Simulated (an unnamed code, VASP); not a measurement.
## One calculation of SnTeSe, two programs

File POSCAR:

```
SnTeSe
1.0
    3.9915431351      0.0000000000      0.0000000000
   -1.9957715675      3.4567777553      0.0000000000
    0.0000000000      0.0000000000     30.3372957568
Sn Se Te
1 1 1
Direct
    0.0000000000      0.0000000000      0.2992540689
    0.3333333333      0.6666666667      0.3499058167
    0.6666666667      0.3333333333      0.2408337453
```

The input INCAR.step1:

```
SYSTEM = SnTeSe
PREC = Accurate
ENCUT = 520
ISMEAR = -1
SIGMA = 0.02
LREAL = .False.
LASPH = .True.
NELM = 100
LDIPOL = .True.
IDIPOL = 3
DIPOL = 0.5 0.5 0.297
NBANDS = 20
GGA = PE
ALGO = Normal
EDIFF = 1E-4
LWAVE = .True.
LCHARG = .False.
```

Contents of INCAR.step2:

```
SYSTEM = SnTeSe
PREC = Accurate
ENCUT = 520
EDIFF = 1E-7
ISMEAR = -1
SIGMA = 0.02
LREAL = .False.
LASPH = .True.
NELM = 100
ALGO = Normal
ISIF = 2
LWAVE = .False.
LCHARG = .False.
LDIPOL = .True.
IDIPOL = 3
DIPOL = 0.5 0.5 0.297
METAGGA = R2SCAN
LMIXTAU = .True.
NBANDS = 20
ISTART = 1
```

Contents of KPOINTS:

```
Automatic mesh
0
Gamma
  12 12 1
  0 0 0
```

Input for the unnamed code:

```yaml
crystal:
  lattice:
    - [3.9915431351, 0.0, 0.0]
    - [-1.9957715675, 3.4567777553, 0.0]
    - [0.0, 0.0, 30.3372957568]
  atoms:
    - { symbol: Sn, position: [0.0, 0.0, 0.2992540689] }
    - { symbol: Se, position: [0.3333333333, 0.6666666667, 0.3499058167] }
    - { symbol: Te, position: [0.6666666667, 0.3333333333, 0.2408337453] }
  periodic: [true, true, false]
kpoints:
  mp_grid: { grid: [12, 12, 1] }
  band_path:
    path: [[0.0, 0.0, 0.0], [0.5, 0.0, 0.0], [0.3333333333, 0.3333333333, 0.0]]
    npoints: 1
hamiltonian:
  xc: r2scan
scf:
  occupations: { method: fermi_dirac, width: 0.02 }
  n_extra_bands: 4
output:
  forces: true
  stress: true
  eigenvalues: true
```

Alike in both runs: task single point; functional r2SCAN; k mesh 12 × 12 × 1; occupations fermi-dirac, width 0.02 eV; no spin polarisation.

```csv
,VASP,unnamed code
version,VASP 6.6.1,unnamed code
potentials or method,"VASP PAW PBE potentials, release 64 (Sn_d, Se, Te)","plane waves, PAW"
plane-wave cutoff (eV),520,500
valence electrons in the cell,26,46
```

The unnamed code gave:

```
rms of the force components (eV/Å) : 0.008
```

Task: Which values does VASP return?

Result: rms of the force components (eV/Å): 0.014.

VASP's potentials were made for PBE, not for r2SCAN. Atom by atom the forces differ by 0.007 eV/Å (rms over components). VASP's potentials hold 26 valence electrons a cell and the unnamed code's 46, so a difference there can come from the potentials and not from the codes.

Neither program's run includes spin-orbit coupling.

How long it took:

- unnamed code: 23 s of wall time on 2 threads of an AMD EPYC 7R13 (Zen 3), started by `dft run input.yaml --threads 2 --pin off --max-ram 20275MiB --backend cpu --events-out ev --progress --plain --runs-dir out`.

Each run was timed once on a shared host, so it is rough. A run may also have computed things that aren't shown. The unnamed code was a development build.
